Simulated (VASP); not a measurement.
**LiTlTe2: single point with r2SCAN**

Crystal: LiTlTe2.

```
Li Te Tl
1.0
     4.50414    0.00000    0.00000
     0.00000    4.50414    0.00000
     0.00000    0.00000    6.34131
Li Te Tl
1 2 1
Direct
  0.00000 0.00000 0.00000
  0.00000 0.50000 0.23092
  0.50000 0.00000 0.76908
  0.50000 0.50000 0.50000
```

```
Program             : VASP 6.6.1
Task                : single point
Functional          : r2SCAN
Potentials or basis : VASP PAW PBE potentials, release 64 (Li_sv, Te, Tl_d)
Cutoff              : 520 eV
k mesh              : 4 × 4 × 4
Occupations         : gaussian, width 0.01 eV
Spin                : no spin polarisation
```

* Largest force: 0.247 eV/Å
* Band gap on the k mesh: 0.50 eV

Forces in eV/Å, atoms in the order of the input:
```
Li   0.000  0.000  0.000
Te   0.000  0.000 -0.247
Te   0.000  0.000  0.247
Tl   0.000  0.000  0.000
```

Levels at points of the mesh, in eV from the valence-band top:
```tsv
k point	band 11	band 12	band 13	band 14	band 15	band 16	band 17	band 18
(0.00, 0.00, 0.00)	-1.90	-0.23	0.00	0.00	0.50	2.87	4.75	4.86
(0.50, 0.00, 0.00)	-2.36	-1.95	-1.12	-0.53	2.06	4.91	5.30	5.53
(0.50, 0.50, 0.00)	-2.36	-1.91	-1.91	-1.26	1.02	2.90	2.90	5.52
(0.00, 0.00, 0.50)	-1.38	-1.38	-0.84	-0.84	1.81	3.08	4.66	5.95
(0.50, 0.00, 0.50)	-1.05	-1.01	-0.62	-0.52	0.52	4.77	4.78	5.36
(0.50, 0.50, 0.50)	-2.24	-2.24	-2.00	-1.77	2.92	4.97	4.97	6.16
```

Run time: 3.5 min on 1 thread of AMD EPYC 7R13 Processor (Zen 3), with other jobs on the host, peak memory 0.25 GiB.

Caveat: the PAW data sets were made with another functional, which shifts forces and pressure a little; spin-orbit coupling is left out, which moves the levels of the heavy elements. A k mesh can miss the band edges.
